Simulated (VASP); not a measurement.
Write the native input for VASP 6.6.1 that does the following.

- Task: single point
- Functional: PBE
- Dispersion: D3(BJ)
- Potentials or basis: VASP PAW PBE potentials, release 64 (Pt, Se, Te)
- Cutoff: 400 eV
- k mesh: 6 × 6 × 1
- Occupations: gaussian, width 0.1 eV
- Spin: no spin polarisation
- Dipole correction: yes
- Further INCAR settings: ALGO = Normal; EDIFF = 1e-06; NBANDS = 18; NELMDL = -8

The structure of TePtSe lies in POSCAR:

```
TePtSe
1.0
    3.8489996283      0.0000000000      0.0000000000
   -1.9244998142      3.3333314573      0.0000000000
    0.0000000000      0.0000000000     32.0000000000
Pt Se Te
1 1 1
Direct
    0.0000000000      0.0000000000      0.5012837242
    0.3333333333      0.6666666667      0.5419770548
    0.6666666667      0.3333333333      0.4567392210
```

The input as run:

INCAR

```
SYSTEM = TePtSe
ALGO = Normal
DIPOL = 0.5 0.5 0.500
EDIFF = 1E-6
ENCUT = 400
GGA = PE
GGA_COMPAT = .FALSE.
IDIPOL = 3
ISIF = 2
ISMEAR = 0
IVDW = 12
LASPH = .TRUE.
LCHARG = .TRUE.
LDIPOL = .TRUE.
LELF = .TRUE.
LREAL = .FALSE.
LVACPOTAV = .TRUE.
LVHAR = .TRUE.
LWAVE = .FALSE.
NBANDS = 18
NELM = 120
NELMDL = -8
PREC = Accurate
SIGMA = 0.1
```

KPOINTS

```
k-points
0
G
  6 6 1
  0 0 0
```

Potentials or basis: VASP PAW PBE potentials, release 64 (Pt, Se, Te).

The run is started by

```sh
$ cat potpaw_PBE.64/Pt/POTCAR potpaw_PBE.64/Se/POTCAR potpaw_PBE.64/Te/POTCAR > POTCAR
$ mpirun -np 1 vasp_std > vasp.out
```

It gave:

```yaml
Largest_force: 0.025 eV/Å
Band_gap_on_the_k_mesh: 0.98 eV (least direct gap 1.47 eV)
Dispersion_energy_per_atom: -0.321 eV
Ionisation_potential_of_the_upper_face: 5.58 eV
```

Caveat: spin-orbit coupling is left out, which moves the levels of the heavy elements.

Run time: 110 s on 1 thread of Intel Xeon 8481C (shared host), peak memory 0.43 GiB.
